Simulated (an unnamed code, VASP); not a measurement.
Cs3Li4Cd: VASP beside the unnamed code

The input INCAR:

```
SYSTEM = Cs3Li4Cd
ALGO = Normal
EDIFF = 1E-6
EDIFFG = -0.04
ENCUT = 600
GGA = PE
IBRION = 2
ISIF = 3
ISMEAR = 0
LASPH = .TRUE.
LCHARG = .FALSE.
LREAL = .FALSE.
LWAVE = .FALSE.
NELM = 100
NSW = 90
PREC = Accurate
SIGMA = 0.1
```

File KPOINTS:

```
k-points
0
G
  4 4 4
  0 0 0
```

Contents of POSCAR:

```
Cs3Li4Cd
1.0
    6.1738309200      0.0000000000      0.0000000000
    0.0000000000      6.1738309200      0.0000000000
    0.0000000000      0.0000000000      6.1738309200
Cs Li Cd
3 4 1
Direct
    0.0000000000      0.0000000000      0.5000000000
    0.0000000000      0.5000000000      0.0000000000
    0.5000000000      0.0000000000      0.0000000000
    0.0000000000      0.0000000000      0.0000000000
    0.5000000000      0.5000000000      0.0000000000
    0.5000000000      0.0000000000      0.5000000000
    0.0000000000      0.5000000000      0.5000000000
    0.5000000000      0.5000000000      0.5000000000
```

Input for the unnamed code:

```yaml
crystal:
  lattice:
    - [6.17383092, 0.0, 0.0]
    - [0.0, 6.17383092, 0.0]
    - [0.0, 0.0, 6.17383092]
  atoms:
    - { symbol: Cs, position: [0.0, 0.0, 0.5] }
    - { symbol: Cs, position: [0.0, 0.5, 0.0] }
    - { symbol: Cs, position: [0.5, 0.0, 0.0] }
    - { symbol: Li, position: [0.0, 0.0, 0.0] }
    - { symbol: Li, position: [0.5, 0.5, 0.0] }
    - { symbol: Li, position: [0.5, 0.0, 0.5] }
    - { symbol: Li, position: [0.0, 0.5, 0.5] }
    - { symbol: Cd, position: [0.5, 0.5, 0.5] }
basis:
  ecutwfc: 420
kpoints:
  mp_grid: { grid: [4, 4, 4] }
hamiltonian:
  xc: pbe
scf:
  occupations: { method: gaussian, width: 0.1 }
  lower_state_search: "off"
output:
  forces: true
  stress: true
  eigenvalues: true
relax:
  adjacent_minimum: "off"
  f_tol: 0.04
  max_steps: 70
  cell: { stress_tol: 0.4 }
```

Change from the starting cell: species swapped into the KNa3H4 type (Pm-3m, No. 221).

Alike in both runs: task relaxation of cell and atoms; functional PBE; k mesh 4 × 4 × 4; occupations gaussian, width 0.1 eV; no spin polarisation.

```csv
,VASP,unnamed code
version,VASP 6.6.1,unnamed code
potentials or method,"VASP PAW PBE potentials, release 64 (Cs_sv, Li_sv, Cd), cutoff 600 eV","scalar-relativistic, plane waves, PAW"
valence electrons in the cell,51,59
```

VASP gave:

| Quantity | Value |
| --- | --- |
| gap on the k mesh at the Fermi level, each at its own relaxed structure (eV) | none |
| relaxed volume (Å³/atom) | 47.84 |
| relaxed cell length with the largest relative difference (Å) | 7.260 |

Q: What did the unnamed code give for the same quantities?

A: gap on the k mesh at the Fermi level, each at its own relaxed structure (eV): none; relaxed volume (Å³/atom): 54.71; relaxed cell length with the largest relative difference (Å): 7.592.

A gap of «none» marks a metal or a gap that the smearing closes. One of these differences is far larger than is usual between the two programs; its cause wasn't traced. VASP's potentials hold 51 valence electrons a cell and the unnamed code's 59, so a difference there can come from the potentials and not from the codes.

Spin-orbit coupling is off throughout. Noted on VASP's run: the cutoff is short for stress, so the pressure is rough; the volume moved by over 15 %.

Run times:

|  | VASP | unnamed code |
| --- | --- | --- |
| wall time | not given | 99 s |
| run on | 1 core | 1 thread |
| processor | Intel Xeon Platinum 8488C (Sapphire Rapids) | Intel Xeon Platinum 8259CL (Skylake/Cascade Lake) |
| launch command | `mpirun -np 1 vasp_std > vasp.out` | `dft run input.yaml --threads 1 --pin off --max-ram 2048MiB --backend cpu --events-out ev --progress --plain --runs-dir out` |

Each run was timed once on a host shared with other jobs, which can slow it. The unnamed code's time covers its whole relaxation, of 9 steps. The unnamed code was a development build. These times show the scale of the cost.
